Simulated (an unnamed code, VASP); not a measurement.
**Two plane-wave programs on BaTe**

```
Ba Te
1.0
     4.26247    0.00000    0.00000
     0.00000    4.26247    0.00000
     0.00000    0.00000    4.26247
Ba Te
1 1
Direct
  0.00000 0.00000 0.00000
  0.49153 0.49153 0.49153
```

Change from the starting cell: all Te atoms moved +0.062 Å, as atom 2 towards its neighbour atom 1 (Ba) at 3.691 Å.

Alike in both runs: task single point; functional PBEsol; k mesh 6 × 6 × 6; occupations gaussian, width 0.05 eV; no spin polarisation.

|  | VASP | unnamed code |
| --- | --- | --- |
| version | VASP 6.6.1 | unnamed code |
| potentials or method | VASP PAW PBE potentials, release 64 (Ba_sv, Te) | scalar-relativistic, plane waves, PAW |
| plane-wave cutoff (eV) | 520 | 420 |
| valence electrons in the cell | 16 | 26 |

|  | VASP | unnamed code | unnamed code less VASP |
| --- | --- | --- | --- |
| gap on the k mesh at the Fermi level (eV) | 0.73 | 0.82 | +0.099 |
| least direct gap on the mesh (eV) | 0.90 | 1.00 | +0.099 |
| pressure (GPa) | -1.7 | -2.2 | -0.47 |
| rms of the force components (eV/Å) | 0.027 | 0.025 | -0.0024 |

VASP's potentials were made for PBE, not for PBEsol. Atom by atom the forces differ by 0.002 eV/Å (rms over components). The functional is the same, so the differences come from potentials, cutoffs and numerics. VASP's potentials hold 16 valence electrons a cell and the unnamed code's 26, so a difference there can come from the potentials and not from the codes.

Neither program's run includes spin-orbit coupling.
